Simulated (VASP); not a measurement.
Crystal: TlCu3I4.

```
CELL_PARAMETERS angstrom
6.76735 0.00000 0.00000
0.00000 6.76735 0.00000
0.00000 0.00000 6.76735
ATOMIC_POSITIONS crystal
Tl 0.00000 0.00000 0.00000
Cu 0.00000 0.50000 0.00000
Cu 0.00000 0.00000 0.50000
Cu 0.50000 0.00000 0.00000
I 0.76292 0.23708 0.76292
I 0.23708 0.76292 0.76292
I 0.76292 0.76292 0.23708
I 0.23708 0.23708 0.23708
```

| Item | Value |
| --- | --- |
| Program | VASP 6.6.1 |
| Task | relaxation of cell and atoms |
| Functional | PBEsol |
| Potentials or basis | VASP PAW PBE potentials, release 64 (Tl_d, Cu, I) |
| Cutoff | 600 eV |
| k mesh | 4 × 4 × 4 |
| Occupations | fermi-dirac, width 0.03 eV |
| Spin | no spin polarisation |

At the start: pressure 0.5 GPa; volume 38.74 Å³/atom.

**Question.** How do energy, volume and symmetry change on relaxing?

**Answer.** Over 10 steps the energy falls by 327.7 meV/atom and the volume is 28.19 Å³/atom (-27.2 %); space group P-43m (No. 215, to 0.1 Å) before and after.

The path:
```csv
step,energy change (eV),largest force (eV/Å),pressure (GPa),volume (Å³)
1,0.0000,2.0892,0.53,309.93
2,-0.6411,1.1822,-1.34,315.71
3,-0.8854,0.3468,-2.97,322.10
4,-1.4756,0.3592,-2.91,295.89
5,-2.5974,0.3354,0.53,225.88
6,-2.5949,0.2851,1.16,220.28
7,-2.5995,0.3106,0.86,222.91
8,-2.6121,0.1886,0.02,222.94
9,-2.6195,0.0003,0.34,222.93
10,-2.6217,0.0001,-0.03,225.49
```

Final structure:
```
Tl Cu I
1.0
     6.08662    0.00000    0.00000
     0.00000    6.08662    0.00000
     0.00000    0.00000    6.08662
Tl Cu I
1 3 4
Direct
  0.00000 0.00000 0.00000
  0.00000 0.50000 0.00000
  0.00000 0.00000 0.50000
  0.50000 0.00000 0.00000
  0.71359 0.28641 0.71359
  0.28641 0.71359 0.71359
  0.71359 0.71359 0.28641
  0.28641 0.28641 0.28641
```

Caveat: the volume moved by over 15 % at a fixed basis, so the end points are rough; the PAW data sets were made with another functional, which shifts forces and pressure a little.

The PBEsol cell relaxation behind this (8 atoms in its input) needed 45 min of wall time on one MPI rank of virtual AMD Turin. Launch command: `mpirun -np 1 vasp_std > vasp.out`. The host was shared with other jobs, which can slow a run.
